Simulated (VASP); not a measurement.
Write the native input for VASP 6.6.1 that does the following.

```
Task                   : single point
Functional             : PBE
Potentials or basis    : VASP PAW PBE potentials, release 64 (B_h, N_h)
Cutoff                 : 1330 eV
k mesh                 : 6 × 6 × 4
Occupations            : gaussian, width 0.2 eV
Spin                   : no spin polarisation
Dipole correction      : no
Further INCAR settings : ALGO = Normal; EDIFF = 1e-06; NBANDS = 30
```

The structure of B3N2 lies in POSCAR:

```
B3N2
1.0
   -3.4457000808     -0.0001849382      0.0003757348
    0.0004952482     -0.0015073528     -4.2775998277
   -0.0003118661     -5.9704538703     -0.0020647494
B N
6 4
Direct
    0.6653121646      1.0000674621      1.0000185618
    0.1653011174      1.0000783829      0.5000185570
    0.1675124390      0.9997779071      0.8327549443
    0.6674800139      0.9997689642      0.3327739630
    0.6674611613      1.0001602395      0.6672454035
    0.1674509275      1.0001529248      0.1672302413
    0.0000029200      0.2425741581      0.9997670151
    0.4999714587      0.2425836887      0.4998080051
   -0.0002411011      0.7574152596      1.0001574742
    0.4997488988      0.7574210129      0.5002258348
```

The input as run:

INCAR

```
SYSTEM = B3N2
ALGO = Normal ; EDIFF = 1E-6
ENCUT = 1330 ; GGA = PE
GGA_COMPAT = .FALSE. ; ISIF = 2
ISMEAR = 0 ; LASPH = .TRUE.
LCHARG = .FALSE. ; LREAL = .FALSE.
LWAVE = .FALSE. ; NBANDS = 30
NELM = 120 ; PREC = Accurate
SIGMA = 0.2
```

KPOINTS

```
k-points
0
G
  6 6 4
  0 0 0
```

Potentials or basis: VASP PAW PBE potentials, release 64 (B_h, N_h).

Command:

```bash
$ cat potpaw_PBE.64/B_h/POTCAR potpaw_PBE.64/N_h/POTCAR > POTCAR
$ mpirun -np 1 vasp_std > vasp.out
```

Results of the run:

* Pressure: -0.1 GPa
* Largest force: 0.016 eV/Å
* Band gap on the k mesh: zero (bands 19 and 20 overlap by 4.53 eV)

Run time: 14 min on 1 thread of Intel(R) Xeon(R) Platinum 8488C (Sapphire Rapids), on a shared host, peak memory 0.79 GiB.
